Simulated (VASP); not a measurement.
Runs of VASP 6.6.1 on MgB2. The structure is that of space group P6/mmm (No. 191), or close to it. The cells are those of the table. 

```csv
task,cell,cutoff (eV),gap on the mesh (eV),pressure (GPa),largest force (eV/Å)
electric field gradients,"a = 3.085, b = 3.085, c = 3.593 Å, angles 90.0, 90.0, 120.0°, 3 atoms",520,none,-10.0,-
electric field gradients,"a = 3.147, b = 3.147, c = 3.523 Å, angles 90.0, 90.0, 120.0°, 3 atoms",520,none,-13.9,-
single point,"a = 3.085, b = 3.112, c = 3.523 Å, angles 90.4, 91.1, 120.9°, 3 atoms",520,none,(b),0.05
single point,"a = 3.085, b = 3.085, c = 3.453 Å, angles 90.0, 90.0, 120.0°, 3 atoms",600,none,-6.1,-
electric field gradients,"a = 3.085, b = 3.072, c = 3.523 Å, angles 89.8, 89.4, 119.6°, 3 atoms",520,none,-8.2,0.03
single point,"a = 3.085, b = 3.098, c = 3.523 Å, angles 90.2, 90.6, 120.4°, 3 atoms",520,none,-8.2,0.02
single point,"a = 3.085, b = 3.072, c = 3.523 Å, angles 89.8, 89.4, 119.6°, 3 atoms",520,none,-8.2,0.03
electric field gradients,"a = 3.023, b = 3.023, c = 3.523 Å, angles 90.0, 90.0, 120.0°, 3 atoms",520,none,(a),-
```

Alike in all rows: level LDA; potentials or basis VASP PAW LDA potentials, release 64 (Mg, B); no spin polarisation; k mesh 15 × 15 × 12; smearing fermi-dirac 0.05 eV.

Q: Fill in the values left out.

A: (a) -1.4; (b) -8.0.

Caveats: the cell stands under tension (at least some runs); the stress differs along the axes, from -17 to -8 GPa (at least some runs); the stress differs along the axes, from -8 to -2 GPa (at least some runs); the stress differs along the axes, from -6 to 1 GPa (at least some runs).

A gap of «none» marks levels without a gap at the run's occupations.

Timing: 8 timed runs behind this (inputs of 3 atoms) needed 30 s to 6.6 min of wall time each (median 2.4 min), on one MPI rank of various AMD EPYC and Intel Xeon processors. Launch command: `mpirun -np 1 vasp_std > vasp.out`. The hosts were shared with other jobs, which can slow a run.
